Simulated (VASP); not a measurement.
# BN (R3m) in VASP: single point with r2SCAN

Aim: the single point of BN with r2SCAN.

Everything below comes from runs of VASP 6.6.1. Logs are shortened: lines on timing, memory, paths and dates and some standing lists are left out, and cuts for length are marked.

## (1) The cell of the first run

It takes space group R3m (No. 160, trigonal). The conventional cell has a = 2.552 Å, b = 2.552 Å, c = 6.221 Å, α = 90.00°, β = 90.00°, γ = 120.00°. Within 2.1 Å of B (site symmetry 3m) lie 4 N at 1.56 Å. N (site symmetry 3m) has 4 B at 1.56 Å within 2.1 Å.

## (2) Single point, r2SCAN (strain along [111] -0.5%)

File POSCAR:

```
BN
1.0
   -0.0060160848      1.7988093648      1.7988093648
    1.7988093648     -0.0060160848      1.7988093648
    1.7988093648      1.7988093648     -0.0060160848
B N
1 1
Direct
    0.0000000000      0.0000000000      0.0000000000
    0.2500000000      0.2500000000      0.2500000000
```

File INCAR.step1:

```
  ALGO = Normal
  EDIFF = 1E-5
  ENCUT = 1460
  GGA = PE
  GGA_COMPAT = False
  ISMEAR = 0
  LASPH = True
  LCHARG = False
  LREAL = False
  LWAVE = True
  NBANDS = 11
  NELM = 120
  PREC = Accurate
  SIGMA = 0.01
```

File INCAR.step2:

```
  ALGO = Normal
  EDIFF = 1E-6
  ENCUT = 1460
  GGA_COMPAT = False
  ISIF = 2
  ISMEAR = 0
  ISTART = 1
  LASPH = True
  LCHARG = False
  LMIXTAU = True
  LREAL = False
  LWAVE = False
  METAGGA = R2SCAN
  NBANDS = 11
  NELM = 120
  PREC = Accurate
  SIGMA = 0.01
```

File KPOINTS:

```
k-points
0
Gamma
  12 12 12
```

Potentials or basis: VASP PAW PBE potentials, release 64 (B_h, N_h).

Command:

```bash
$ cat potpaw_PBE.64/B_h/POTCAR potpaw_PBE.64/N_h/POTCAR > POTCAR
$ cp INCAR.step1 INCAR
$ mpirun -np 1 vasp_std > vasp.out
$ cp INCAR.step2 INCAR
$ mpirun -np 1 vasp_std > vasp.out
```

OUTCAR:

```text
EDIFF = 1E-6
   ENCUT = 1460
   ISIF = 2
   ISMEAR = 0
   ISTART = 1
   LASPH = True
   LREAL = False
   METAGGA = R2SCAN
   NELM = 120
   PREC = Accurate

 ion  position               nearest neighbor table
   1  0.000  0.000  0.000-
   2  0.250  0.250  0.250-

  LATTYP: Found a trigonal (rhomboedric) cell.
 ALAT       =     2.5439077136
 COS(alpha) =     0.4966527407

  Lattice vectors:

 A1 = (  -0.0060160848,   1.7988093648,   1.7988093648)
 A2 = (   1.7988093648,  -0.0060160848,   1.7988093648)
 A3 = (   1.7988093648,   1.7988093648,  -0.0060160848)

Analysis of symmetry for initial positions (statically):
=====================================================================
 Subroutine PRICEL returns:
 Original cell was already a primitive cell.

 Routine SETGRP: Setting up the symmetry group for a
 trigonal (rhombohedral) supercell.

 Subroutine GETGRP returns: Found  6 space group operations
 (whereof  6 operations were pure point group operations)
 out of a pool of 12 trial point group operations.

The static configuration has the point symmetry C_3v.

Analysis of symmetry for dynamics (positions and initial velocities):
=====================================================================
 Subroutine PRICEL returns:
 Original cell was already a primitive cell.

 Routine SETGRP: Setting up the symmetry group for a
 trigonal (rhombohedral) supercell.

 Subroutine GETGRP returns: Found  6 space group operations
 (whereof  6 operations were pure point group operations)
 out of a pool of 12 trial point group operations.

The dynamic configuration has the point symmetry C_3v.

 Subroutine INISYM returns: Found  6 space group operations
 (whereof  6 operations are pure point group operations),
 and found     1 'primitive' translations

----------------------------------------------------------------------------------------

                                     Primitive cell

  volume of cell :      11.6993

  direct lattice vectors                    reciprocal lattice vectors
    -0.006016085  1.798809365  1.798809365    -0.276571055  0.277499146  0.277499146
     1.798809365 -0.006016085  1.798809365     0.277499146 -0.276571055  0.277499146
     1.798809365  1.798809365 -0.006016085     0.277499146  0.277499146 -0.276571055

  length of vectors
     2.543907714  2.543907714  2.543907714     0.480107384  0.480107384  0.480107384

  position of ions in fractional coordinates (direct lattice)
     0.000000000  0.000000000  0.000000000
     0.250000000  0.250000000  0.250000000
[... 85 lines left out ...]
   POTIM  = 0.5000    time-step for ionic-motion
   TEBEG  =    0.0;   TEEND  =   0.0 temperature during run
   PSTRESS=    0.0 pullay stress
   NELECT =       8.0000    total number of electrons
   NUPDOWN=      -1.0000    fix difference up-down
   EMIN   =  10.00;   EMAX   =-10.00  energy-range for DOS
   EFERMI =   0.00;   METHOD = LEGACY
   ISMEAR =     0;   SIGMA  =   0.01  broadening in eV -4-tet -1-fermi 0-gaus
   EFERMI_NEDOS =   21; number of points for ismear=-14 and -15
   IALGO  =     38    algorithm
   IMIX   =      4    mixing-type and parameters
     AMIX     =   0.40;   BMIX     =  1.00
     AMIX_MAG =   1.60;   BMIX_MAG =  1.00
  volume/ion in A,a.u.               =       5.85        39.48
  Fermi-wavevector in a.u.,A,eV,Ry     =   1.442288  2.725529 28.302759  2.080194
  Thomas-Fermi vector in A             =   2.560825
   LORBIT       =      0    0 simple, 1 ext, 2 COOP (PROOUT), +10 PAW based schemes
   METAGGA = R2SCAN    functional components
   LHFCALC =     F    Hartree Fock is set to
   AEXX    =    0.0000 exact exchange contribution
   IVDW    =     0    specifies the selected vdW correction
   LEPSILON=     F    determine dielectric tensor
   LRPA    =     F    only Hartree local field effects (RPA)
 non-spin polarized calculation
 Gauss-broadening in eV      SIGMA  =   0.01
  energy-cutoff  :     1460.00
  volume of cell :       11.70
 maximum number of plane-waves:      1500
   NGX = 15   NGY = 15   NGZ = 15

 number of electron       8.0000000 magnetization

 Free energy of the ion-electron system (eV)
  ---------------------------------------------------
  ext. energy  EPLUGINS =         0.00000000
  ---------------------------------------------------
  free energy    TOTEN  =       -19.20310811 eV

  energy without entropy =      -19.20310811  energy(sigma->0) =      -19.20310811

 E-fermi :   9.1163     XC(G=0): -13.8070

 val. band max:        9.0686853504   @ k =   0.0000   0.0000   0.0000
 cond. band min:      14.0594197463   @ k =   0.5000   0.5000   0.0000
 fundamental gap:      4.9907343960
 Fermi energy:         9.1163490184

 k-point     1 :       0.0000    0.0000    0.0000
  band No.  band energies     occupation
      1     -12.3369      2.00000
      2       9.0489      2.00000
      3       9.0489      2.00000
      4       9.0687      2.00000
      5      18.6061      0.00000
      6      18.6061      0.00000
      7      18.7353      0.00000
      8      20.2927      0.00000
      9      35.3848      0.00000
     10      37.8755      0.00000
     11      37.8755      0.00000
[... 309 lines left out ...]
 k-point    24 :      -0.4167    0.1667    0.0000
  band No.  band energies     occupation
      1      -7.6326      2.00000
      2      -1.3882      2.00000
      3       4.7380      2.00000
      4       6.3875      2.00000
      5      19.1581      0.00000
      6      22.1801      0.00000
      7      22.3167      0.00000
      8      25.9822      0.00000
      9      31.5251      0.00000
     10      35.7882      0.00000
     11      37.4939      0.00000

 [... further k-points ...]

------------------------ aborting loop because EDIFF is reached ----------------------------------------

  FORCE on cell =-STRESS in cart. coord.  units (eV):
  Direction    XX          YY          ZZ          XY          YZ          ZX
  --------------------------------------------------------------------------------------
  -------------------------------------------------------------------------------------
  Total        0.1131704      0.1131704      0.1131704      0.1161201      0.1161201      0.1161201
  in kB       15.4983193     15.4983193     15.4983193     15.9022813     15.9022813     15.9022813
  external PRESSURE =      15.4983193 kB  Pullay stress =       0.0000000 kB

 VOLUME and BASIS-vectors are now :
 -----------------------------------------------------------------------------
  energy-cutoff  :     1460.00
  volume of cell :       11.70
      direct lattice vectors                 reciprocal lattice vectors
    -0.006016085  1.798809365  1.798809365    -0.276571055  0.277499146  0.277499146
     1.798809365 -0.006016085  1.798809365     0.277499146 -0.276571055  0.277499146
     1.798809365  1.798809365 -0.006016085     0.277499146  0.277499146 -0.276571055

 POSITION                                       TOTAL-FORCE (eV/Angst)
 -----------------------------------------------------------------------------------
      0.00000      0.00000      0.00000        -0.004291     -0.004291     -0.004291
      0.89790      0.89790      0.89790         0.004291      0.004291      0.004291
 -----------------------------------------------------------------------------------
    total drift:                               -0.000050     -0.000050     -0.000050

  FREE ENERGIE OF THE ION-ELECTRON SYSTEM (eV)
  ---------------------------------------------------
  free  energy   TOTEN  =       -19.2031081101 eV

  energy  without entropy=      -19.2031081101  energy(sigma->0) =      -19.20310811
```

OSZICAR.step1:

```text
N       E                     dE             d eps       ncg     rms          rms(c)
DAV:   1     0.312878818526E+02    0.31288E+02   -0.84929E+03  4158   0.161E+03
DAV:   2    -0.165141284265E+02   -0.47802E+02   -0.44882E+02  5607   0.223E+02
DAV:   3    -0.184103855590E+02   -0.18963E+01   -0.18901E+01  5080   0.383E+01
DAV:   4    -0.184171147749E+02   -0.67292E-02   -0.67286E-02  4526   0.261E+00
DAV:   5    -0.184171417462E+02   -0.26971E-04   -0.26971E-04  4851   0.172E-01    0.604E+00
DAV:   6    -0.175450967528E+02    0.87204E+00   -0.29107E+00  4305   0.957E+00    0.235E+00
DAV:   7    -0.174792452636E+02    0.65851E-01   -0.13027E-01  4792   0.296E+00    0.122E+00
DAV:   8    -0.174664435556E+02    0.12802E-01   -0.38559E-02  4712   0.140E+00    0.145E-01
DAV:   9    -0.174667324696E+02   -0.28891E-03   -0.23230E-03  4443   0.329E-01    0.706E-02
DAV:  10    -0.174667828811E+02   -0.50411E-04   -0.22561E-04  4718   0.129E-01    0.125E-02
DAV:  11    -0.174667889852E+02   -0.61041E-05   -0.20588E-05  4591   0.412E-02
   1 F= -.17466789E+02 E0= -.17466789E+02  d E =-.496296E-33
```

Wall time 2.8 min (1 thread of Intel Xeon Platinum 8375C at 2.90GHz (Ice Lake), shared host); peak memory 0.25 GiB.

Results:

```
Free energy            : -19.2031 eV
Pressure               : 1.5 GPa
Largest force          : 0.007 eV/Å
Band gap on the k mesh : 4.99 eV (least direct gap 9.54 eV)
```

Forces on the atoms (eV/Å):
```
B   -0.004 -0.004 -0.004
N    0.004  0.004  0.004
```

Stress tensor (GPa, compression positive):
```
1.55 1.59 1.59
1.59 1.55 1.59
1.59 1.59 1.55
```

Caveat: the cell differs from its parent crystal (strain along [111] -0.5%); the PAW data sets were made with another functional, which shifts forces and pressure a little. A k mesh can miss the band edges.
